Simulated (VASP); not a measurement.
Input of a VASP 6.6.1 run:

INCAR

```
PREC = Accurate
ENCUT = 520
EDIFF = 1E-6
ISMEAR = 0
SIGMA = 0.01
LREAL = False
LASPH = True
NELM = 60
ALGO = Normal
ISIF = 2
LWAVE = False
LCHARG = False
GGA = PE
NBANDS = 56
```

KPOINTS

```
Automatic mesh
0
Gamma
  4 4 4
```

The input POSCAR:

```
HfO2
1.0
    5.0557615482      0.0000000000     -0.0154755861
    0.0000000000      5.1054902328      0.0000000000
   -0.8639865827      0.0000000000      5.1713165077
Hf O
4 8
Direct
    0.2757470343      0.0428879945      0.2083689068
    0.7242529657      0.5428879945      0.2916310932
    0.7242529657      0.9571120055      0.7916310932
    0.2757470343      0.4571120055      0.7083689068
    0.4491659948      0.7572064073      0.4766278837
    0.5508340052      0.2572064073      0.0233721163
    0.5508340052      0.2427935927      0.5233721163
    0.4491659948      0.7427935927      0.9766278837
    0.0671257801      0.3286093277      0.3484651322
    0.9328742199      0.8286093277      0.1515348678
    0.9328742199      0.6713906723      0.6515348678
    0.0671257801      0.1713906723      0.8484651322
```

Potentials or basis: VASP PAW PBE potentials, release 64 (Hf_pv, O).

Command:

```bash
$ cat potpaw_PBE.64/Hf_pv/POTCAR potpaw_PBE.64/O/POTCAR > POTCAR
$ mpirun -np 1 vasp_std > vasp.out
```

(1) Estimate the band gap on the k mesh.

(2) Estimate the largest force.

(3) What does it give for the pressure?

Results:

(1) 4.21 eV (least direct gap 4.29 eV).

(2) 0.370 eV/Å.

(3) 12.9 GPa.

Caveat: the cell stands under pressure; spin-orbit coupling is left out, which moves the levels of the heavy elements.

Run time: the PBE single point behind this (12 atoms in its input) took 3.8 min of wall time on one MPI rank of Intel Xeon Platinum 8488C (Sapphire Rapids). The host was shared, so the time is rough.
